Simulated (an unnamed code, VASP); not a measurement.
**Two plane-wave programs on W**

```
CELL_PARAMETERS angstrom
-1.56769 1.56769 1.56769
1.56769 -1.56769 1.56769
1.56769 1.56769 -1.56769
ATOMIC_POSITIONS crystal
W 0.00000 0.00000 0.00000
```

Alike in both runs: task single point; functional LDA; k mesh 14 × 14 × 14; occupations gaussian, width 1 eV; no spin polarisation.

|  | VASP | unnamed code |
| --- | --- | --- |
| version | VASP 6.6.1 | unnamed code |
| potentials or method | VASP PAW LDA potentials, release 64 (W_sv), cutoff 520 eV | plane waves (420 eV) with PAW, scalar-relativistic |
| valence electrons in the cell | 14 | 14 |

|  | VASP | unnamed code | unnamed code less VASP |
| --- | --- | --- | --- |
| pressure (GPa) | 2.8 | 0.9 | -1.97 |

LDA's correlation is that of Perdew and Zunger in VASP and of Perdew and Wang (1992) in the unnamed code.

Spin-orbit coupling is off throughout.

Time and hardware:

|  | VASP | unnamed code |
| --- | --- | --- |
| wall time | not given | 0.74 s |
| run on | 1 core | 2 threads |
| processor | AMD EPYC 9R45 (Zen 5) | Arm Neoverse V2 |
| launch command | `mpirun -np 1 vasp_std > vasp.out` | `dft run input.yaml --threads 2 --pin off --max-ram 5120MiB --backend cpu --events-out ev --progress --plain --runs-dir out` |

Each time is that of a single run on a host shared with other jobs, which can slow it. A time includes anything else that the run computed. The unnamed code was a development build.
